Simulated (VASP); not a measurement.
# Al3InN4 (Pm-3m) in VASP: a series of runs

Runs on Al3InN4. Level: PBE. Tasks: single point, relaxation of cell and atoms.

Everything below comes from runs of VASP 6.6.1. Logs are shortened: lines on timing, memory, paths and dates and some standing lists are left out, and cuts for length are marked.

## 1. The cell of the first run

The structure is cubic, space group Pm-3m (No. 221). Conventional cell: a = 4.285 Å, b = 4.285 Å, c = 4.285 Å, α = 90.00°, β = 90.00°, γ = 90.00°. Within 2.8 Å of Al (site symmetry 4/mmm) lie 6 N at 2.14 Å. In (site symmetry m-3m) has 6 N at 2.14 Å within 2.8 Å. N (site symmetry m-3m) has 6 Al at 2.14 Å within 2.8 Å. N (site symmetry 4/mmm) has 4 Al at 2.14 Å and 2 In at 2.14 Å within 2.8 Å.

## 2. Single point, PBE

Contents of INCAR:

```
SYSTEM = Al3InN4
PREC = Accurate
ENCUT = 600
EDIFF = 1E-6
ISMEAR = 0
SIGMA = 0.1
LREAL = .False.
LASPH = .True.
NELM = 120
ALGO = Normal
ISIF = 2
LWAVE = .False.
LCHARG = .True.
GGA = PE
LELF = .True.
LVHAR = .True.
NBANDS = 31
GGA_COMPAT = .False.
```

Contents of KPOINTS:

```
regular mesh
0
Gamma
  4 4 4
  0 0 0
```

Contents of POSCAR:

```
Al3InN4
1.0
    4.2847658264      0.0000000000      0.0000000000
    0.0000000000      4.2847658264      0.0000000000
    0.0000000000      0.0000000000      4.2847658264
Al In N
3 1 4
Direct
    0.0000000000      0.5000000000      0.0000000000
    0.5000000000      0.0000000000      0.0000000000
    0.0000000000      0.0000000000      0.5000000000
    0.5000000000      0.5000000000      0.5000000000
    0.0000000000      0.0000000000      0.0000000000
    0.5000000000      0.0000000000      0.5000000000
    0.0000000000      0.5000000000      0.5000000000
    0.5000000000      0.5000000000      0.0000000000
```

Potentials or basis: VASP PAW PBE potentials, release 64 (Al, In_d, N).

The run is started by

```
$ cat potpaw_PBE.64/Al/POTCAR potpaw_PBE.64/In_d/POTCAR potpaw_PBE.64/N/POTCAR > POTCAR
$ mpirun -np 1 vasp_std > vasp.out
```

OUTCAR:

```text
SYSTEM = Al3InN4
   PREC = Accurate
   ENCUT = 600
   EDIFF = 1E-6
   ISMEAR = 0
   LREAL = .False.
   LASPH = .True.
   NELM = 120
   ISIF = 2
   GGA = PE

 ion  position               nearest neighbor table
   1  0.000  0.500  0.000-   5 2.14   7 2.14   8 2.14   7 2.14   5 2.14   8 2.14   3 3.03   4 3.03
                             2 3.03   2 3.03   3 3.03   3 3.03   3 3.03   2 3.03   4 3.03   4 3.03
   2  0.500  0.000  0.000-   5 2.14   6 2.14   8 2.14   6 2.14   8 2.14   5 2.14   3 3.03   4 3.03
                             1 3.03   1 3.03   4 3.03   3 3.03   4 3.03   1 3.03   3 3.03   4 3.03
   3  0.000  0.000  0.500-   5 2.14   6 2.14   7 2.14   5 2.14   7 2.14   6 2.14   1 3.03   2 3.03
                             1 3.03   1 3.03   4 3.03   2 3.03   1 3.03   2 3.03   4 3.03   4 3.03
   4  0.500  0.500  0.500-   6 2.14   7 2.14   8 2.14   8 2.14   6 2.14   7 2.14   1 3.03   2 3.03
                             1 3.03   2 3.03   3 3.03   2 3.03   2 3.03   1 3.03   3 3.03   3 3.03
   5  0.000  0.000  0.000-   1 2.14   2 2.14   3 2.14   3 2.14   1 2.14   2 2.14
   6  0.500  0.000  0.500-   2 2.14   3 2.14   4 2.14   2 2.14   4 2.14   3 2.14
   7  0.000  0.500  0.500-   1 2.14   3 2.14   4 2.14   1 2.14   3 2.14   4 2.14
   8  0.500  0.500  0.000-   1 2.14   2 2.14   4 2.14   4 2.14   2 2.14   1 2.14

  LATTYP: Found a simple cubic cell.
 ALAT       =     4.2847658264

  Lattice vectors:

 A1 = (   4.2847658264,   0.0000000000,   0.0000000000)
 A2 = (   0.0000000000,   4.2847658264,   0.0000000000)
 A3 = (   0.0000000000,   0.0000000000,   4.2847658264)

Analysis of symmetry for initial positions (statically):
=====================================================================
 Subroutine PRICEL returns:
 Original cell was already a primitive cell.

 Routine SETGRP: Setting up the symmetry group for a
 simple cubic supercell.

 Subroutine GETGRP returns: Found 48 space group operations
 (whereof 48 operations were pure point group operations)
 out of a pool of 48 trial point group operations.

The static configuration has the point symmetry O_h .

Analysis of symmetry for dynamics (positions and initial velocities):
=====================================================================
 Subroutine PRICEL returns:
 Original cell was already a primitive cell.

 Routine SETGRP: Setting up the symmetry group for a
 simple cubic supercell.

 Subroutine GETGRP returns: Found 48 space group operations
 (whereof 48 operations were pure point group operations)
 out of a pool of 48 trial point group operations.

The dynamic configuration has the point symmetry O_h .

 Subroutine INISYM returns: Found 48 space group operations
 (whereof 48 operations are pure point group operations),
 and found     1 'primitive' translations

----------------------------------------------------------------------------------------

                                     Primitive cell

  volume of cell :      78.6650

  direct lattice vectors                    reciprocal lattice vectors
     4.284765826  0.000000000  0.000000000     0.233384983  0.000000000  0.000000000
     0.000000000  4.284765826  0.000000000     0.000000000  0.233384983  0.000000000
     0.000000000  0.000000000  4.284765826     0.000000000  0.000000000  0.233384983

  length of vectors
     4.284765826  4.284765826  4.284765826     0.233384983  0.233384983  0.233384983

  position of ions in fractional coordinates (direct lattice)
     0.000000000  0.500000000  0.000000000
     0.500000000  0.000000000  0.000000000
     0.000000000  0.000000000  0.500000000
     0.500000000  0.500000000  0.500000000
     0.000000000  0.000000000  0.000000000
     0.500000000  0.000000000  0.500000000
     0.000000000  0.500000000  0.500000000
     0.500000000  0.500000000  0.000000000

  ion indices of the primitive-cell ions
   primitive index   ion index
                 1           1
                 2           2
                 3           3
                 4           4
                 5           5
                 6           6
                 7           7
                 8           8

----------------------------------------------------------------------------------------

 KPOINTS: regular mesh

Automatic generation of k-mesh.
 Grid dimensions read from file:
 generate k-points for:    4    4    4

 Generating k-lattice:

  Cartesian coordinates                     Fractional coordinates (reciprocal lattice)
     0.058346246  0.000000000  0.000000000     0.250000000  0.000000000  0.000000000
     0.000000000  0.058346246  0.000000000     0.000000000  0.250000000  0.000000000
     0.000000000  0.000000000  0.058346246     0.000000000  0.000000000  0.250000000

  Length of vectors
     0.058346246  0.058346246  0.058346246

  Shift w.r.t. Gamma in fractional coordinates (k-lattice)
     0.000000000  0.000000000  0.000000000

 Subroutine IBZKPT returns following result:
 ===========================================

 Found     10 irreducible k-points:

 Following reciprocal coordinates:
            Coordinates               Weight
  0.000000  0.000000  0.000000      1.000000
  0.250000  0.000000  0.000000      6.000000
  0.500000  0.000000  0.000000      3.000000
  0.250000  0.250000  0.000000     12.000000
  0.500000  0.250000  0.000000     12.000000
  0.500000  0.500000  0.000000      3.000000
  0.250000  0.250000  0.250000      8.000000
  0.500000  0.250000  0.250000     12.000000
  0.500000  0.500000  0.250000      6.000000
  0.500000  0.500000  0.500000      1.000000
   k-points           NKPTS =     10   k-points in BZ     NKDIM =     10   number of bands    NBANDS=     31
   number of dos      NEDOS =    301   number of ions     NIONS =      8
   total plane-waves  NPLWV =  46656
   dimension x,y,z NGX =    36 NGY =   36 NGZ =   36
   dimension x,y,z NGXF=    72 NGYF=   72 NGZF=   72
   ions per type =               3   1   4
   NGX,Y,Z   is equivalent  to a cutoff of  13.97, 13.97, 13.97 a.u.
   NGXF,Y,Z  is equivalent  to a cutoff of  27.94, 27.94, 27.94 a.u.
 SYSTEM =  Al3InN4
   PREC   = accura    normal or accurate (medium, high low for compatibility)
   ISTART =      0    job   : 0-new  1-cont  2-samecut
   ICHARG =      2    charge: 1-file 2-atom 10-const
   ISPIN  =      1    spin polarized calculation?
   LNONCOLLINEAR =      F non collinear calculations
   LSORBIT =      F    spin-orbit coupling
   LASPH  =      T    aspherical Exc in radial PAW
   ENCUT  =  600.0 eV  44.10 Ry    6.64 a.u.   8.56  8.56  8.56*2*pi/ulx,y,z
   NELM   =    120;   NELMIN=  2; NELMDL= -5     # of ELM steps
   EDIFF  = 0.1E-05   stopping-criterion for ELM
   LREAL  =      F    real-space projection
   EDIFFG = 0.1E-04   stopping-criterion for IOM
   NSW    =      0    number of steps for IOM
   IBRION =     -1    ionic relax: 0-MD 1-quasi-New 2-CG
   NFREE  =      0    steps in history (QN), initial steepest desc. (CG)
   ISIF   =      2    stress and relaxation
   ISYM   =      2    0-nonsym 1-usesym 2-fastsym
   POTIM  = 0.5000    time-step for ionic-motion
   TEBEG  =    0.0;   TEEND  =   0.0 temperature during run
   PSTRESS=    0.0 pullay stress
   NELECT =      42.0000    total number of electrons
   NUPDOWN=      -1.0000    fix difference up-down
   EMIN   =  10.00;   EMAX   =-10.00  energy-range for DOS
   EFERMI =   0.00;   METHOD = LEGACY
   ISMEAR =     0;   SIGMA  =   0.10  broadening in eV -4-tet -1-fermi 0-gaus
   EFERMI_NEDOS =   21; number of points for ismear=-14 and -15
   IALGO  =     38    algorithm
   IMIX   =      4    mixing-type and parameters
     AMIX     =   0.40;   BMIX     =  1.00
     AMIX_MAG =   1.60;   BMIX_MAG =  1.00
  volume/ion in A,a.u.               =       9.83        66.36
  Fermi-wavevector in a.u.,A,eV,Ry     =   1.328100  2.509745 23.998637  1.763850
  Thomas-Fermi vector in A             =   2.457363
   LORBIT       =      0    0 simple, 1 ext, 2 COOP (PROOUT), +10 PAW based schemes
   GGA     = PE    functional components
   LHFCALC =     F    Hartree Fock is set to
   AEXX    =    0.0000 exact exchange contribution
   IVDW    =     0    specifies the selected vdW correction
   LEPSILON=     F    determine dielectric tensor
   LRPA    =     F    only Hartree local field effects (RPA)
 non-spin polarized calculation
 Gauss-broadening in eV      SIGMA  =   0.10
  energy-cutoff  :      600.00
  volume of cell :       78.66
 maximum number of plane-waves:      2657
 NGX is ok and might be reduce to    36
   NGX = 17   NGY = 17   NGZ = 17

 number of electron      41.9999997 magnetization

 Free energy of the ion-electron system (eV)
  ---------------------------------------------------
  ext. energy  EPLUGINS =         0.00000000
  ---------------------------------------------------
  free energy    TOTEN  =       -51.80185304 eV

  energy without entropy =      -51.80185304  energy(sigma->0) =      -51.80185304

 E-fermi :  10.5595     XC(G=0): -11.9968

 val. band max:       10.0771487305   @ k =   0.5000   0.5000   0.5000
 cond. band min:      11.9299884520   @ k =   0.0000   0.0000   0.0000
 fundamental gap:      1.8528397215
 Fermi energy:        10.5594881987

 k-point     1 :       0.0000    0.0000    0.0000
  band No.  band energies     occupation
      1      -7.3309      2.00000
      2      -5.7945      2.00000
      3      -5.7945      2.00000
      4      -3.8614      2.00000
      5      -3.5493      2.00000
      6      -3.5493      2.00000
[... 23 lines left out ...]
     30      20.9715      0.00000
     31      20.9715      0.00000

 k-point     2 :       0.2500    0.0000    0.0000
  band No.  band energies     occupation
      1      -6.9752      2.00000
      2      -5.7679      2.00000
      3      -5.6802      2.00000
      4      -4.0270      2.00000
      5      -3.5917      2.00000
      6      -3.5917      2.00000
[... 23 lines left out ...]
     30      19.9328      0.00000
     31      20.4411      0.00000

 k-point     3 :       0.5000    0.0000    0.0000
  band No.  band energies     occupation
      1      -6.3374      2.00000
      2      -5.8520      2.00000
      3      -5.7409      2.00000
      4      -3.7130      2.00000
      5      -3.6328      2.00000
      6      -3.6328      2.00000
[... 23 lines left out ...]
     30      18.4633      0.00000
     31      18.6415      0.00000

 k-point     4 :       0.2500    0.2500    0.0000
  band No.  band energies     occupation
      1      -6.6279      2.00000
      2      -5.6953      2.00000
      3      -5.5104      2.00000
      4      -4.2288      2.00000
      5      -3.5908      2.00000
      6      -3.5871      2.00000
[... 23 lines left out ...]
     30      18.9607      0.00000
     31      19.0887      0.00000

 k-point     5 :       0.5000    0.2500    0.0000
  band No.  band energies     occupation
      1      -6.0724      2.00000
      2      -5.5779      2.00000
      3      -5.5296      2.00000
      4      -4.1025      2.00000
      5      -3.6383      2.00000
      6      -3.6289      2.00000
[... 23 lines left out ...]
     30      18.1735      0.00000
     31      18.4292      0.00000

 k-point     6 :       0.5000    0.5000    0.0000
  band No.  band energies     occupation
      1      -5.9056      2.00000
      2      -4.8964      2.00000
      3      -4.8485      2.00000
      4      -4.8485      2.00000
      5      -3.9964      2.00000
      6      -3.6250      2.00000
[... 23 lines left out ...]
     30      18.3072      0.00000
     31      18.4766      0.00000

 k-point     7 :       0.2500    0.2500    0.2500
  band No.  band energies     occupation
      1      -6.2735      2.00000
      2      -5.4664      2.00000
      3      -5.4664      2.00000
      4      -4.3516      2.00000
      5      -3.6421      2.00000
      6      -3.6421      2.00000
[... 23 lines left out ...]
     30      19.1247      0.00000
     31      19.3701      0.00000

 k-point     8 :       0.5000    0.2500    0.2500
  band No.  band energies     occupation
      1      -5.6889      2.00000
      2      -5.4210      2.00000
      3      -5.3337      2.00000
      4      -4.2267      2.00000
      5      -3.6950      2.00000
      6      -3.6861      2.00000
[... 23 lines left out ...]
     30      18.8277      0.00000
     31      19.2557      0.00000

 k-point     9 :       0.5000    0.5000    0.2500
  band No.  band energies     occupation
      1      -5.4764      2.00000
      2      -4.7462      2.00000
      3      -4.7391      2.00000
      4      -4.7391      2.00000
      5      -3.9955      2.00000
      6      -3.6852      2.00000
[... 23 lines left out ...]
     30      18.8415      0.00000
     31      19.0687      0.00000

 k-point    10 :       0.5000    0.5000    0.5000
  band No.  band energies     occupation
      1      -4.6116      2.00000
      2      -4.6116      2.00000
      3      -4.6116      2.00000
      4      -4.5571      2.00000
      5      -3.9945      2.00000
      6      -3.9945      2.00000
[... 23 lines left out ...]
     30      18.5555      0.00000
     31      19.7123      0.00000

------------------------ aborting loop because EDIFF is reached ----------------------------------------

  FORCE on cell =-STRESS in cart. coord.  units (eV):
  Direction    XX          YY          ZZ          XY          YZ          ZX
  --------------------------------------------------------------------------------------
  -------------------------------------------------------------------------------------
  Total       -0.0551212     -0.0551212     -0.0551212     -0.0000000     -0.0000000     -0.0000000
  in kB       -1.1226584     -1.1226584     -1.1226584     -0.0000000     -0.0000000     -0.0000000
  external PRESSURE =      -1.1226584 kB  Pullay stress =       0.0000000 kB

 VOLUME and BASIS-vectors are now :
 -----------------------------------------------------------------------------
  energy-cutoff  :      600.00
  volume of cell :       78.66
      direct lattice vectors                 reciprocal lattice vectors
     4.284765826  0.000000000  0.000000000     0.233384983  0.000000000  0.000000000
     0.000000000  4.284765826  0.000000000     0.000000000  0.233384983  0.000000000
     0.000000000  0.000000000  4.284765826     0.000000000  0.000000000  0.233384983

 POSITION                                       TOTAL-FORCE (eV/Angst)
 -----------------------------------------------------------------------------------
      0.00000      2.14238      0.00000         0.000000      0.000000      0.000000
      2.14238      0.00000      0.00000         0.000000      0.000000      0.000000
      0.00000      0.00000      2.14238         0.000000      0.000000      0.000000
      2.14238      2.14238      2.14238         0.000000      0.000000      0.000000
      0.00000      0.00000      0.00000         0.000000      0.000000      0.000000
      2.14238      0.00000      2.14238         0.000000      0.000000      0.000000
      0.00000      2.14238      2.14238         0.000000      0.000000      0.000000
      2.14238      2.14238      0.00000         0.000000      0.000000      0.000000
 -----------------------------------------------------------------------------------
    total drift:                                0.000000      0.000000      0.000000

  FREE ENERGIE OF THE ION-ELECTRON SYSTEM (eV)
  ---------------------------------------------------
  free  energy   TOTEN  =       -51.8018530403 eV

  energy  without entropy=      -51.8018530403  energy(sigma->0) =      -51.80185304
```

Wall time 50 s (1 thread of Intel Xeon 8259CL, shared host); peak memory 0.21 GiB.

What came out:

```yaml
Free_energy: -51.8019 eV
Pressure: -0.1 GPa
Band_gap_on_the_k_mesh: 1.85 eV (least direct gap 3.07 eV)
```

Caveat: spin-orbit coupling is left out, which moves the levels of the heavy elements.

## 3. Single point, PBE

This run uses another cell than the first one, of 14.19 Å³/atom.

Contents of INCAR:

```
SYSTEM = Al3InN4
PREC     = Accurate       ! precision mode
ENCUT    = 600            ! plane-wave cutoff, eV
EDIFF    = 1E-6           ! SCF threshold, eV
ISMEAR   = 0              ! smearing method
SIGMA    = 0.1            ! smearing width, eV
LREAL    = .False.        ! projectors in reciprocal space
LASPH    = .True.         ! aspherical terms in the spheres
NELM     = 120            ! most SCF steps
ALGO     = Normal         ! electronic algorithm
ISIF     = 2              ! what is computed and relaxed
LWAVE    = .False.        ! write WAVECAR
LCHARG   = .False.        ! write CHGCAR
GGA      = PE             ! functional
NBANDS   = 31             ! bands
GGA_COMPAT= .False.
```

KPOINTS is that of step 2.

Edit POSCAR of step 2 so:

```diff
@@ -2,5 +2,5 @@
 1.0
-    4.2847658264      0.0000000000      0.0000000000
-    0.0000000000      4.2847658264      0.0000000000
-    0.0000000000      0.0000000000      4.2847658264
+    4.8417994600      0.0000000000      0.0000000000
+    0.0000000000      4.8417994600      0.0000000000
+    0.0000000000      0.0000000000      4.8417994600
 Al In N
```

Potentials or basis: VASP PAW PBE potentials, release 64 (Al, In_d, N).

The run is started by

```
$ cat potpaw_PBE.64/Al/POTCAR potpaw_PBE.64/In_d/POTCAR potpaw_PBE.64/N/POTCAR > POTCAR
$ mpirun -np 1 vasp_std > vasp.out
```

It took 68 s on 1 thread of Intel Xeon 8259CL, shared host; peak memory 0.26 GiB.

The run converged. Its results:

```
Free energy            : -46.4031 eV
Pressure               : -35.5 GPa
Band gap on the k mesh : zero (bands 21 and 22 overlap by 0.40 eV)
```

Levels at points of the mesh, in eV from the Fermi level:
```tsv
k point	band 19	band 20	band 21	band 22	band 23	band 24
(0.00, 0.00, 0.00)	-0.62	-0.46	-0.46	-0.46	0.09	0.09
(0.50, 0.00, 0.00)	-1.36	-1.27	-1.27	2.48	2.62	3.14
(0.50, 0.50, 0.00)	-0.85	-0.85	-0.11	4.42	4.42	4.44
(0.50, 0.50, 0.50)	-0.73	-0.06	-0.06	2.83	2.93	2.93
```

Caveat: the cell stands under tension; semilocal functionals underestimate gaps, and a narrow one can read as zero; spin-orbit coupling is left out, which moves the levels of the heavy elements.

## 4. Single point, PBE

Contents of INCAR:

```
PREC     = Accurate       # precision mode
ENCUT    = 600            # plane-wave cutoff, eV
EDIFF    = 1E-6           # SCF threshold, eV
ISMEAR   = 0              # smearing method
SIGMA    = 0.02           # smearing width, eV
LREAL    = F              # projectors in reciprocal space
LASPH    = T              # aspherical terms in the spheres
NELM     = 120            # most SCF steps
ALGO     = Normal         # electronic algorithm
ISIF     = 2              # what is computed and relaxed
LWAVE    = F              # write WAVECAR
LCHARG   = F              # write CHGCAR
GGA      = PE             # functional
NBANDS   = 31             # bands
GGA_COMPAT= F
```

Contents of KPOINTS:

```
regular mesh
0
Gamma
  6 6 6
```

Edit POSCAR of step 3 so:

```diff
@@ -2,5 +2,5 @@
 1.0
-    4.8417994600      0.0000000000      0.0000000000
-    0.0000000000      4.8417994600      0.0000000000
-    0.0000000000      0.0000000000      4.8417994600
+    4.2847658264      0.0000000000      0.0000000000
+    0.0000000000      4.2847658264      0.0000000000
+    0.0000000000      0.0000000000      4.2847658264
 Al In N
```

The run is started by

```
$ cat potpaw_PBE.64/Al/POTCAR potpaw_PBE.64/In_d/POTCAR potpaw_PBE.64/N/POTCAR > POTCAR
$ mpirun -np 1 vasp_std > vasp.out
```

Run time: 82 s. Hardware: 1 thread of Intel Xeon 8259CL, shared host; peak memory 0.23 GiB.

The run converged. Its results:

```
Free energy            : -51.8046 eV
Pressure               : -0.1 GPa
Band gap on the k mesh : 1.85 eV (least direct gap 3.07 eV)
```

Levels at points of the mesh, in eV from the valence-band top:
```
           k point  band 18  band 19  band 20  band 21  band 22  band 23  band 24  band 25
(0.00, 0.00, 0.00)    -3.50    -1.22    -1.22    -1.22     1.85     1.85     2.09     2.38
(0.50, 0.00, 0.00)    -2.56    -2.56    -2.35    -2.35     4.72     4.80     5.24     6.13
(0.50, 0.50, 0.00)    -2.01    -2.01    -2.00    -0.06     5.96     5.96     6.13     6.13
(0.50, 0.50, 0.50)    -1.76    -1.76     0.00     0.00     3.79     3.88     3.88     3.88
```

Caveat: spin-orbit coupling is left out, which moves the levels of the heavy elements. A k mesh can miss the band edges.

[end of part 1 of 2]

The gap in the log of VASP goes by the Fermi energy; the results here count the filled bands.